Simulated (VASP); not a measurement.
**NdBi2S3: relaxation of cell and atoms with PBE**

The system is NdBi2S3.

```
CELL_PARAMETERS angstrom
4.63925 0.00000 0.00000
-2.31962 4.01771 0.00000
0.00000 0.00000 10.33806
ATOMIC_POSITIONS crystal
Nd 0.00000 0.00000 0.50000
Bi 0.66667 0.33333 0.75227
Bi 0.66667 0.33333 0.24773
S 0.00000 0.00000 0.00000
S 0.33333 0.66667 0.50000
S 0.33333 0.66667 0.00000
```

The cell was generated, and may not be a known phase.

```json
{
 "Program": "VASP 6.6.1",
 "Task": "relaxation of cell and atoms",
 "Functional": "PBE",
 "Potentials or basis": "VASP PAW PBE potentials, release 64 (Nd_3, Bi_d, S), 4f in core",
 "Cutoff": "500 eV",
 "k mesh": "4 × 4 × 2",
 "Occupations": "gaussian, width 0.2 eV",
 "Spin": "no spin polarisation",
 "Dipole correction": "no",
 "Further INCAR settings": "ALGO = Normal; EDIFF = 1e-07; IBRION = 2; EDIFFG = -0.08; NSW = 36; ISIF = 3"
}
```

```yaml
Relaxed_volume: 25.69 Å³/atom
Relaxed_cell: a = 4.855 Å, b = 4.855 Å, c = 7.552 Å, α = 90.00°, β = 90.00°, γ = 120.00°
Space_group_after_relaxing_to_0.1_Å: P-6m2 (No. 187)
Energy_gained_by_relaxing: 333.3 meV/atom
Ionic_steps: 24
Pressure_after_relaxing: -0.4 GPa
Largest_force_after_relaxing: 0.046 eV/Å
Band_gap_on_the_k_mesh: zero (an odd number of electrons rules out a gap without spin polarisation)
```

Forces on the atoms (eV/Å):
```
Nd   0.000  0.000  0.000
Bi   0.000  0.000  0.046
Bi   0.000  0.000 -0.046
S    0.000  0.000  0.000
S    0.000  0.000  0.000
S    0.000  0.000  0.000
```

Stress tensor (GPa, compression positive):
```
-0.44  0.00  0.00
 0.00 -0.44  0.00
 0.00  0.00 -0.20
```

The path:
```
step  energy change (eV)  largest force (eV/Å)  pressure (GPa)  volume (Å³)
   1              0.0000                0.4233           -4.48       192.69
   2             -0.3983                0.5821            0.04       168.72
   3             -0.3988                0.5871            0.24       167.98
   4             -0.5822                0.7144            0.43       163.42
   5             -1.0901                0.7876            2.78       149.00
   6              0.6255                3.3235           25.47       116.60
   7             -1.0623                0.9133            3.67       145.86
   8             -1.1633                0.7340            9.41       131.71
   9             -1.2102                0.8038            9.26       131.62
  10             -1.3145                0.8734            9.08       131.26
  11             -1.1254                0.6621           10.45       130.14
  12             -1.3271                0.7066            9.13       131.05
  13             -1.4140                0.7408            7.99       132.63
  14             -1.6150                0.8353            4.89       137.42
  15             -1.7794                0.9919           -0.03       147.36
  16             -1.7804                1.0024           -0.35       148.15
  17             -1.8008                0.9617           -0.33       148.28
  18             -1.8572                0.8145           -0.23       148.67
  19             -1.9419                0.4146            0.12       149.43
  20             -1.9328                1.0445            1.63       150.92
  21             -1.9735                0.0873            0.64       150.06
  22             -1.9742                0.1948            0.74       150.18
  23             -1.9955                0.0583            0.11       152.35
  24             -2.0000                0.0456           -0.36       154.16
```

Final structure:
```xyz
6
Lattice="4.8550 0.0000 0.0000 -2.4275 4.2045 0.0000 0.0000 0.0000 7.5522" Properties=species:S:1:pos:R:3 pbc="T T T"
Nd    0.0000    0.0000    3.7761
Bi    2.4275    1.4015    6.1057
Bi    2.4275    1.4015    1.4465
S     0.0000    0.0000    0.0000
S     0.0000    2.8030    3.7761
S     0.0000    2.8030    0.0000
```

Levels at points of the mesh, in eV from the Fermi level:
```csv
k point,band 25,band 26,band 27,band 28,band 29,band 30,band 31,band 32,band 33,band 34
"(0.00, 0.00, 0.00)",-3.03,-3.02,-3.01,-2.54,-1.16,-0.23,-0.23,1.02,1.86,1.86
"(0.50, 0.00, 0.00)",-2.87,-1.83,-1.73,-1.25,-0.84,-0.15,0.09,0.58,1.57,2.20
"(0.00, 0.00, 0.50)",-3.37,-3.37,-3.24,-1.45,-0.79,0.43,0.43,0.54,1.20,1.20
"(0.50, 0.00, 0.50)",-3.13,-2.33,-1.38,-0.85,-0.36,-0.14,0.09,0.24,0.95,1.56
```

It took 29 min on 1 thread of Intel(R) Xeon(R) 6975P-C (Granite Rapids), on a shared host, peak memory 0.36 GiB.

Caveat: the k points lie up to 0.42 Å⁻¹ apart in the final cell, too coarse for converged energies and pressures of a metal; the volume moved by over 15 % at a fixed basis, so the end points are rough; spin-orbit coupling is left out, which moves the levels of the heavy elements; the 4f electrons are frozen in the core, so they carry no moment and show no levels; an odd number of electrons without spin polarisation forces a metal; a magnetic or distorted state may lie lower; the run has no spin polarisation; the relaxation stopped at a loose force limit of 0.08 eV/Å, so its end isn't a converged minimum. Spin polarisation is off, so any magnetic state and its effect on volume and gap are missing.
